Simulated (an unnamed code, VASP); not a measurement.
# TlAs2 in VASP and in the unnamed code

Contents of INCAR:

```
SYSTEM = TlAs2
PREC = Accurate
ENCUT = 600
EDIFF = 1E-6
ISMEAR = 0
SIGMA = 0.1
LREAL = .False.
LASPH = .True.
NELM = 60
ALGO = Normal
ISIF = 3
LWAVE = .False.
LCHARG = .False.
GGA = PE
IBRION = 2
NSW = 90
EDIFFG = -0.04
```

KPOINTS

```
regular mesh
0
Gamma
  4 4 4
  0 0 0
```

The input POSCAR:

```
TlAs2
1.0
    0.0000000000      3.2585406648      3.2585406648
    3.2585406648      0.0000000000      3.2585406648
    3.2585406648      3.2585406648      0.0000000000
Tl As
1 2
Direct
    0.0000000000      0.0000000000      0.0000000000
    0.2500000000      0.2500000000      0.2500000000
    0.7500000000      0.7500000000      0.7500000000
```

Input for the unnamed code:

```yaml
crystal:
  lattice:
    - [0.0, 3.2585406648, 3.2585406648]
    - [3.2585406648, 0.0, 3.2585406648]
    - [3.2585406648, 3.2585406648, 0.0]
  atoms:
    - { symbol: Tl, position: [0.0, 0.0, 0.0] }
    - { symbol: As, position: [0.25, 0.25, 0.25] }
    - { symbol: As, position: [0.75, 0.75, 0.75] }
basis:
  ecutwfc: 420
kpoints:
  mp_grid: { grid: [4, 4, 4] }
hamiltonian:
  xc: pbe
scf:
  occupations: { method: gaussian, width: 0.1 }
  lower_state_search: "off"
output:
  forces: true
  stress: true
  eigenvalues: true
relax:
  adjacent_minimum: "off"
  f_tol: 0.04
  max_steps: 70
  cell: { stress_tol: 0.4 }
```

Alike in both runs: task relaxation of cell and atoms; functional PBE; k mesh 4 × 4 × 4; occupations gaussian, width 0.1 eV; no spin polarisation.

|  | VASP | unnamed code |
| --- | --- | --- |
| version | VASP 6.6.1 | unnamed code |
| potentials or method | VASP PAW PBE potentials, release 64 (Tl_d, As), cutoff 600 eV | scalar-relativistic, plane waves, PAW |
| valence electrons in the cell | 23 | 43 |

The unnamed code gave:

| Property | Result |
| --- | --- |
| gap on the k mesh at the Fermi level, each at its own relaxed structure (eV) | none |
| relaxed volume (Å³/atom) | 26.61 |
| relaxed length of the cell vector where the two differ most in proportion (Å) | 4.833 |

Task: What did VASP give for the same quantities?

Result: gap on the k mesh at the Fermi level, each at its own relaxed structure (eV): none; relaxed volume (Å³/atom): 26.75; relaxed length of the cell vector where the two differ most in proportion (Å): 4.842.

A gap of «none» marks a metal or a gap that the smearing closes. VASP's potentials hold 23 valence electrons a cell and the unnamed code's 43, so a difference there can come from the potentials and not from the codes.

The k mesh is coarse, so the values compare programs but aren't converged. Spin-orbit coupling is off throughout. Noted on VASP's run: the volume moved by over 15 %.

Run times:

- unnamed code: 1.6 s of wall time on 1 thread of an AMD EPYC 9R45 (Zen 5), started by `dft run input.yaml --threads 1 --pin off --max-ram 2560MiB --backend cpu --events-out ev --progress --plain --runs-dir out`.

Each run was timed once on a shared host, so it is rough. The unnamed code's time covers its whole relaxation, of 3 steps. The unnamed code was a development build.
